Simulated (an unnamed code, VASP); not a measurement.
# One calculation of CsCl, two programs

```
Cs Cl
1.0
     4.20565    0.00000    0.00000
     0.00000    4.20565    0.00000
     0.00000    0.00000    4.20565
Cs Cl
1 1
Direct
  0.00000 0.00000 0.00000
  0.50000 0.50000 0.50000
```

Alike in both runs: functional PBE; k mesh 6 × 6 × 6; occupations gaussian, width 0.02 eV; no spin polarisation.

The unnamed code relaxed the structure, and its values are those at the end. VASP's run is a single point on that final structure, the one shown.

```csv
,VASP,unnamed code
version,VASP 6.6.1,unnamed code
potentials or method,"VASP PAW PBE potentials, release 64 (Cs_sv, Cl), cutoff 500 eV","scalar-relativistic, plane waves, PAW"
valence electrons in the cell,16,16
```

|  | VASP | unnamed code | unnamed code less VASP |
| --- | --- | --- | --- |
| gap on the k mesh at the Fermi level (eV) | 5.00 | 5.01 | +0.010 |
| least direct gap on the mesh (eV) | 5.00 | 5.01 | +0.010 |
| pressure (GPa) | 0.0 | 0.0 | 0.00 |

The functional is the same, so the differences come from potentials, cutoffs and numerics.

Spin-orbit coupling is off throughout.

Cost of the runs:

|  | unnamed code | VASP |
| --- | --- | --- |
| wall time | 7.2 s | not given |
| run on | 1 thread | 1 core |
| processor | not recorded | Intel Xeon 6455B |
| launch command | `dft run input.yaml --threads 1 --pin off --max-ram 1228MiB --backend cpu --events-out ev --progress --plain --runs-dir out` | `mpirun -np 1 vasp_std > vasp.out` |

Each time is that of a single run on a shared host, so it is rough. The unnamed code's time covers its whole relaxation, of 5 steps. The unnamed code was a development build. These times show the scale of the cost.
